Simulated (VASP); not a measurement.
Here is a VASP 6.6.1 calculation.

POSCAR

```
MgS
1.0
    0.0000000000      2.5950000000      2.5950000000
    2.5950000000      0.0000000000      2.5950000000
    2.5950000000      2.5950000000      0.0000000000
Mg S
1 1
Direct
    0.0000000000      0.0000000000      0.0000000000
    0.5000000000      0.5000000000      0.5000000000
```

INCAR.step1

```
ALGO = Normal ; EDIFF = 1E-5
EDIFFG = -0.005 ; ENCUT = 660
GGA = PE ; GGA_COMPAT = False
IBRION = 2 ; ISIF = 3
ISMEAR = 0 ; LASPH = True
LCHARG = False ; LREAL = False
LWAVE = True ; NELM = 120
NELMIN = 4 ; NSW = 100
PREC = Accurate ; SIGMA = 0.02
```

File INCAR.step2:

```
ALGO = Normal ; BPARAM = 11.95
CPARAM = 0.0093 ; EDIFF = 1E-7
EDIFFG = -0.002 ; ENCUT = 660
GGA_COMPAT = False ; IBRION = 2
ISIF = 3 ; ISMEAR = 0
ISTART = 1 ; IVDW_NL = 2
LASPH = True ; LCHARG = False
LMIXTAU = True ; LREAL = False
LUSE_VDW = True ; LWAVE = False
METAGGA = R2SCAN ; NELM = 120
NELMIN = 4 ; NSW = 100
PREC = Accurate ; SIGMA = 0.02
```

File KPOINTS:

```
k-points
0
Gamma
  8 8 8
```

Potentials or basis: VASP PAW PBE potentials, release 64 (Mg, S).

Command:

```bash
$ cat potpaw_PBE.64/Mg/POTCAR potpaw_PBE.64/S/POTCAR > POTCAR
$ cp INCAR.step1 INCAR
$ mpirun -np 1 vasp_std > vasp.out
$ cp INCAR.step2 INCAR
$ mpirun -np 1 vasp_std > vasp.out
```

Problem. Predict the space group after relaxing (to 0.1 Å).

Solution. Fm-3m (No. 225).

Problem. Estimate the band gap on the k mesh.

Solution. 3.44 eV (least direct gap 4.69 eV).

Problem. What does it give for the relaxed cell?

Solution. a = 3.663 Å, b = 3.663 Å, c = 3.663 Å, α = 60.00°, β = 60.00°, γ = 60.00°.

Final structure:
```yaml
crystal:
  lattice:
    - [0.00000, 2.59025, 2.59025]
    - [2.59025, 0.00000, 2.59025]
    - [2.59025, 2.59025, 0.00000]
  atoms:
    - { symbol: Mg, position: [0.00000, 0.00000, 0.00000] }
    - { symbol: S, position: [0.50000, 0.50000, 0.50000] }
```

 A k mesh can miss the band edges.

The VASP run behind this (2 atoms in its input) took 7.8 min (wall time) on one MPI rank of Intel Xeon 8481C. The host was shared with other jobs, which can slow a run.
